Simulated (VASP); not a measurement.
## Na: single point with PBE

The system is Na.

```xyz
2
Lattice="0.0000 3.7107 3.7107 3.7107 0.0000 3.7107 3.7107 3.7107 0.0000" Properties=species:S:1:pos:R:3 pbc="T T T"
Na    0.0000    0.0000    0.0000
Na    1.8554    1.8554    1.8554
```

This isn't the form of Na at room conditions, which is bcc.

```yaml
Program: VASP 6.6.1
Task: single point
Functional: PBE
Potentials_or_basis: VASP PAW PBE potentials, release 64 (Na_pv)
Cutoff: 520 eV
k_mesh: 10 × 10 × 10
Occupations: fermi-dirac, width 0.03 eV
Spin: no spin polarisation
```

- Pressure: 0.2 GPa
- Band gap on the k mesh: zero (bands 7 and 8 overlap by 0.74 eV)

Levels at points of the mesh, in eV from the Fermi level:
```tsv
k point	band 4	band 5	band 6	band 7	band 8	band 9	band 10	band 11
(0.00, 0.00, 0.00)	-25.39	-25.39	-25.39	-2.68	4.76	4.76	4.76	5.06
(0.50, 0.00, 0.00)	-25.40	-25.39	-25.39	-0.84	-0.36	4.01	4.01	4.72
(0.50, 0.50, 0.00)	-25.41	-25.39	-25.39	0.04	0.04	2.47	2.47	3.10
```

It took 64 s on 1 thread of Oxide Virtual Turin-like Processor, with other jobs on the host, peak memory 0.2 GiB.
